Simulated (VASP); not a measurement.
A run of VASP 6.6.1 is set up as follows.

POSCAR

```
AlN
1.0
    3.1130000000      0.0000000000      0.0000000000
   -1.5565000000      2.6959370000      0.0000000000
    0.0000000000      0.0000000000      4.9810000000
Al N
2 2
Direct
    0.3333333333      0.6666666667      0.0000000000
    0.6666666667      0.3333333333      0.5000000000
    0.3333333333      0.6666666667      0.3800000000
    0.6666666667      0.3333333333      0.8800000000
```

The input INCAR.step1:

```
SYSTEM = AlN
  PREC = Accurate
  ENCUT = 520
  EDIFF = 1E-5
  ISMEAR = 0
  SIGMA = 0.01
  LREAL = .FALSE.
  LASPH = .TRUE.
  NELM = 120
  ALGO = Normal
  ISIF = 2
  LWAVE = .TRUE.
  LCHARG = .FALSE.
  NBANDS = 16
  GGA = PE
  GGA_COMPAT = .FALSE.
```

File INCAR.step2:

```
SYSTEM = AlN
  PREC = Accurate
  ENCUT = 520
  EDIFF = 1E-6
  ISMEAR = 0
  SIGMA = 0.01
  LREAL = .FALSE.
  LASPH = .TRUE.
  NELM = 120
  ALGO = Normal
  ISIF = 2
  LWAVE = .FALSE.
  LCHARG = .FALSE.
  GGA = PE
  LHFCALC = .TRUE.
  AEXX = 0.2
  HFSCREEN = 0.20786987370883472
  PRECFOCK = Normal
  NBANDS = 16
  ISTART = 1
  GGA_COMPAT = .FALSE.
```

File KPOINTS:

```
regular mesh
0
G
  3 3 2
  0 0 0
```

Potentials or basis: VASP PAW PBE potentials, release 64 (Al, N).

Launch:

```console
$ cat potpaw_PBE.64/Al/POTCAR potpaw_PBE.64/N/POTCAR > POTCAR
$ cp INCAR.step1 INCAR
$ mpirun -np 1 vasp_std > vasp.out
$ cp INCAR.step2 INCAR
$ mpirun -np 1 vasp_std > vasp.out
```

Q: Predict the band gap on the k mesh.

A: 5.31 eV.

Q: Estimate the pressure.

A: -0.7 GPa.

Q: Predict the largest force.

A: 0.196 eV/Å.

Forces on the atoms (eV/Å):
```
Al   0.000  0.000 -0.196
Al   0.000  0.000 -0.196
N    0.000  0.000  0.196
N    0.000  0.000  0.196
```

Caveat: the k points lie up to 0.78 Å⁻¹ apart; the PAW data sets were made with another functional, which shifts forces and pressure a little.

Timing: the VASP run behind this (4 atoms in its input) needed 83 s (wall time) on one MPI rank of Intel Xeon (Emerald Rapids). The host was shared with other jobs.
